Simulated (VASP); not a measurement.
Input of a VASP 6.6.1 run:

Contents of INCAR:

```
ALGO     = Normal         # electronic algorithm
EDIFF    = 1E-6           # SCF threshold, eV
ENCUT    = 520            # plane-wave cutoff, eV
GGA      = PE             # functional
ISIF     = 2              # what is computed and relaxed
ISMEAR   = 0              # smearing method
LASPH    = True           # aspherical terms in the spheres
LCHARG   = False          # write CHGCAR
LREAL    = False          # projectors in reciprocal space
LWAVE    = False          # write WAVECAR
NBANDS   = 16             # bands
NELM     = 80             # most SCF steps
PREC     = Accurate       # precision mode
SIGMA    = 0.01           # smearing width, eV
```

KPOINTS

```
k-points
0
Gamma
  6 6 6
```

The input POSCAR:

```
GaP
1.0
    0.0000000000      2.7252500000      2.7252500000
    2.7252500000      0.0000000000      2.7252500000
    2.7252500000      2.7252500000      0.0000000000
Ga P
1 1
Direct
    0.0000000000      0.0000000000      0.0000000000
    0.2500000000      0.2600000000      0.2500000000
```

Potentials or basis: VASP PAW PBE potentials, release 64 (Ga_d, P).

Run with:

```console
$ cat potpaw_PBE.64/Ga_d/POTCAR potpaw_PBE.64/P/POTCAR > POTCAR
$ mpirun -np 1 vasp_std > vasp.out
```

Problem. Estimate the largest force.

Solution. 0.388 eV/Å.

Problem. Predict the pressure.

Solution. 2.5 GPa.

Forces in eV/Å, atoms in the order of the input:
```
Ga   0.274 -0.023  0.274
P   -0.274  0.023 -0.274
```

The PBE single point behind this (2 atoms in its input) needed 35 s of wall time on one MPI rank of Intel Xeon Platinum 8488C (Sapphire Rapids). The host was shared with other jobs, which can slow a run.
